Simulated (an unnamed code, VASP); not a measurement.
## One calculation of I, two programs

Contents of INCAR:

```
ALGO = Normal
EDIFF = 1E-7
EDIFFG = -0.02
ENCUT = 600
GGA = PE
IBRION = 2
ISIF = 3
ISMEAR = -1
IVDW = 12
LASPH = True
LCHARG = False
LREAL = False
LWAVE = False
NELM = 60
NSW = 80
PREC = Accurate
SIGMA = 0.05
```

The input KPOINTS:

```
k-points
0
Gamma
  9 9 9
```

POSCAR

```
I
1.0
    0.0000000000      2.3656004428      3.9098401324
    2.1922454667      0.0000000000      3.9098401324
    2.1922454667      2.3656004428      0.0000000000
I
1
Direct
    0.0000000000      0.0000000000      0.0000000000
```

Contents of input.yaml:

```yaml
crystal:
  lattice:
    - [0.0, 2.3656004428, 3.9098401324]
    - [2.1922454667, 0.0, 3.9098401324]
    - [2.1922454667, 2.3656004428, 0.0]
  atoms:
    - { symbol: I, position: [0.0, 0.0, 0.0] }
kpoints:
  mp_grid: { grid: [9, 9, 9] }
scf:
  occupations: { method: fermi_dirac, width: 0.05 }
hamiltonian:
  xc: pbe
  dispersion: d3bj
  pseudopotentials: { kind: all_electron, lapw: { basis_error: 0.001 } }
output:
  forces: true
  stress: true
relax:
  f_tol: 0.02
  max_steps: 60
  cell: {}
```

Alike in both runs: task relaxation of cell and atoms; functional PBE; dispersion D3(BJ); k mesh 9 × 9 × 9; occupations fermi-dirac, width 0.05 eV; no spin polarisation.

```csv
,VASP,unnamed code
version,VASP 6.6.1,unnamed code
potentials or method,"VASP PAW PBE potentials, release 64 (I), cutoff 600 eV","all-electron LAPW, scalar-relativistic"
```

The unnamed code gave:

```
relaxed volume (Å³/atom)                                                      : 37.45
relaxed length of the cell vector where the two differ most in proportion (Å) : 4.328
```

**Question.** What did VASP give for the same quantities?

**Answer.** Relaxed volume (Å³/atom): 37.51; relaxed length of the cell vector where the two differ most in proportion (Å): 4.348.

The unnamed code ran all-electron here, and VASP with PAW potentials.

Neither program's run includes spin-orbit coupling.

Time and hardware:

|  | VASP | unnamed code |
| --- | --- | --- |
| wall time | not given | 24 s |
| run on | 1 core | 1 thread |
| processor | Intel Xeon 6975P-C (Granite Rapids) | Intel Xeon Platinum 8488C (Sapphire Rapids) |
| launch command | `mpirun -np 1 vasp_std > vasp.out` | `dft run input.yaml --threads 1 --pin off --max-ram 3072MiB --backend cpu --events-out ev --progress --plain --runs-dir out` |

Each run was timed once on a shared host, so it is rough. The unnamed code's time covers its whole relaxation, of 6 steps. The unnamed code was a development build. These times show the scale of the cost.
